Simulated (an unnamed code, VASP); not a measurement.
**One calculation of GaIr, two programs**

POSCAR

```
GaIr
1.0
    3.0040000000      0.0000000000      0.0563250000
    0.0000000000      3.0040000000      0.0000000000
    0.0563250000      0.0000000000      3.0040000000
Ga Ir
1 1
Direct
    0.0000000000      0.0000000000      0.0000000000
    0.5000000000      0.5000000000      0.5000000000
```

Contents of INCAR.step1:

```
  PREC = Accurate
  ENCUT = 520
  ISMEAR = 0
  SIGMA = 0.15
  LREAL = False
  LASPH = True
  NELM = 100
  NBANDS = 18
  GGA = PE
  ALGO = Normal
  EDIFF = 1E-4
  LWAVE = True
  LCHARG = False
```

The input INCAR.step2:

```
  PREC = Accurate
  ENCUT = 520
  EDIFF = 1E-7
  ISMEAR = 0
  SIGMA = 0.15
  LREAL = False
  LASPH = True
  NELM = 100
  ALGO = Normal
  ISIF = 2
  LWAVE = False
  LCHARG = True
  METAGGA = R2SCAN
  LMIXTAU = True
  LELF = True
  LVHAR = True
  NBANDS = 18
  ISTART = 1
```

File KPOINTS:

```
regular mesh
0
Gamma
  16 16 16
```

Input for the unnamed code:

```yaml
crystal:
  lattice:
    - [3.004, 0.0, 0.056325]
    - [0.0, 3.004, 0.0]
    - [0.056325, 0.0, 3.004]
  atoms:
    - { symbol: Ga, position: [0.0, 0.0, 0.0] }
    - { symbol: Ir, position: [0.5, 0.5, 0.5] }
basis:
  ecutwfc: 500
kpoints:
  mp_grid: { grid: [16, 16, 16] }
hamiltonian:
  xc: r2scan
scf:
  occupations: { method: gaussian, width: 0.15 }
output:
  forces: true
  stress: true
  eigenvalues: true
```

Change from the starting cell: strain +0.0375 x Voigt [0, 0, 0, 0, 1, 0].

Alike in both runs: task single point; functional r2SCAN; k mesh 16 × 16 × 16; occupations gaussian, width 0.15 eV; no spin polarisation.

|  | VASP | unnamed code |
| --- | --- | --- |
| version | VASP 6.6.1 | unnamed code |
| potentials or method | VASP PAW PBE potentials, release 64 (Ga_d, Ir) | scalar-relativistic, plane waves, PAW |
| plane-wave cutoff (eV) | 520 | 500 |
| valence electrons in the cell | 22 | 30 |

The unnamed code gave:

- gap on the k mesh at the Fermi level (eV): none
- pressure (GPa): 6.1
- traceless stress, the component that is largest in VASP (GPa): -3.10

What did VASP give for the same quantities?

gap on the k mesh at the Fermi level (eV): none; pressure (GPa): 7.0; traceless stress, the component that is largest in VASP (GPa): -3.12.

VASP's potentials were made for PBE, not for r2SCAN. A gap of «none» marks a metal or a gap that the smearing closes. VASP's potentials hold 22 valence electrons a cell and the unnamed code's 30, so a difference there can come from the potentials and not from the codes.

Spin-orbit coupling is off throughout.

Time and hardware:

|  | unnamed code | VASP |
| --- | --- | --- |
| wall time | 37 s | not given |
| run on | 1 thread | 1 core |
| processor | Arm Neoverse V2 | Intel Xeon Platinum 8488C (Sapphire Rapids) |
| launch command | `dft run input.yaml --threads 1 --pin off --max-ram 2560MiB --backend cpu --events-out ev --progress --plain --runs-dir out` | `mpirun -np 1 vasp_std > vasp.out` |

Each run was timed once on a host shared with other jobs, which can slow it. A time includes anything else that the run computed. The unnamed code was a development build. These times show the scale of the cost.
